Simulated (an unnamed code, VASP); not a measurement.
# P: VASP beside the unnamed code

```
P
1.0
     4.82797   -4.29247    0.00000
     4.82797    4.29247    0.00000
    -0.02372    0.00000    5.58062
P
8
Direct
  0.84325 0.84325 0.25102
  0.15675 0.15675 0.74898
  0.71498 0.71498 0.57198
  0.28502 0.28502 0.42802
  0.52034 0.77449 0.25349
  0.22551 0.47966 0.74651
  0.47966 0.22551 0.74651
  0.77449 0.52034 0.25349
```

Alike in both runs: task relaxation of cell and atoms; functional PBE; k mesh 4 × 4 × 4; occupations gaussian, width 0.1 eV; no spin polarisation.

|  | VASP | unnamed code |
| --- | --- | --- |
| version | VASP 6.6.1 | unnamed code |
| potentials or method | VASP PAW PBE potentials, release 64 (P), cutoff 600 eV | scalar-relativistic, plane waves, PAW |
| valence electrons in the cell | 40 | 40 |

```tsv
	VASP	unnamed code	unnamed code less VASP
gap on the k mesh at the Fermi level, each at its own relaxed structure (eV)	3.52	3.42	-0.105
relaxed volume (Å³/atom)	34.05	33.00	-1.050
relaxed cell length with the largest relative difference (Å)	5.901	5.835	-0.0657
```

Noted on VASP's run: the volume moved by over 15 %.
